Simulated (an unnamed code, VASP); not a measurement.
C in VASP and in the unnamed code

```xyz
2
Lattice="1.2325 0.7116 3.3614 -1.2325 0.7116 3.3614 0.0000 -1.4232 3.3614" Properties=species:S:1:pos:R:3 pbc="T T T"
C     0.0000    0.0600    1.6325
C     0.0000   -0.0600    8.4517
```

Change from the starting cell: mode 4 frozen in at -0.048 Å and mode 6 at +0.060 Å (largest displacements).

Alike in both runs: task single point; functional PBE; dispersion D3(BJ); k mesh 15 × 15 × 15; occupations gaussian, width 0.05 eV; no spin polarisation.

```csv
,VASP,unnamed code
version,VASP 6.6.1,unnamed code
potentials or method,"VASP PAW PBE potentials, release 64 (C)","scalar-relativistic, plane waves, PAW"
plane-wave cutoff (eV),520,520
valence electrons in the cell,8,8
```

The unnamed code gave:

```
gap on the k mesh at the Fermi level (eV)                     : 0.31
least direct gap on the mesh (eV)                             : 0.31
pressure (GPa)                                                : 5.0
traceless stress, the component that is largest in VASP (GPa) : 13.93
rms of the force components (eV/Å)                            : 3.220
```

Question: Which values does VASP return?

Answer: gap on the k mesh at the Fermi level (eV): 0.31; least direct gap on the mesh (eV): 0.31; pressure (GPa): 5.4; traceless stress, the component that is largest in VASP (GPa): 14.38; rms of the force components (eV/Å): 3.224.

Atom by atom the forces differ by 0.005 eV/Å (rms over components).

Cost of the runs:

- unnamed code: 3.1 s of wall time on 1 thread of an AMD EPYC 9R45 (Zen 5), started by `dft run input.yaml --threads 1 --pin off --max-ram 2048MiB --backend cpu --events-out ev --progress --plain --runs-dir out`.

Each run was timed once on a host shared with other jobs, which can slow it. A time includes anything else that the run computed. The unnamed code was a development build.
